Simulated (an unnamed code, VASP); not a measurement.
Be: VASP beside the unnamed code

```
Be
1.0
     1.08382   -3.77207   -0.02954
     1.08382    3.77207   -0.02954
    -1.03022    0.00000    1.99494
Be
2
Direct
  0.87500 0.12500 0.25000
  0.12500 0.87500 0.75000
```

Alike in both runs: functional PBE; k mesh 28 × 28 × 28; occupations gaussian, width 0.1 eV; no spin polarisation.

The unnamed code relaxed the structure, and its values are those at the end. VASP's run is a single point on that final structure, the one shown.

```csv
,VASP,unnamed code
version,VASP 6.6.1,unnamed code
potentials or method,"VASP PAW PBE potentials, release 64 (Be)","scalar-relativistic, plane waves, PAW"
plane-wave cutoff (eV),520,420
valence electrons in the cell,4,4
```

The unnamed code gave:

| Item | Value |
| --- | --- |
| gap on the k mesh at the Fermi level (eV) | none |
| pressure (GPa) | 0.0 |

Which values does VASP return?

gap on the k mesh at the Fermi level (eV): none; pressure (GPa): 0.2.

A gap of «none» marks a metal or a gap that the smearing closes. The functional is the same, so the differences come from potentials, cutoffs and numerics.
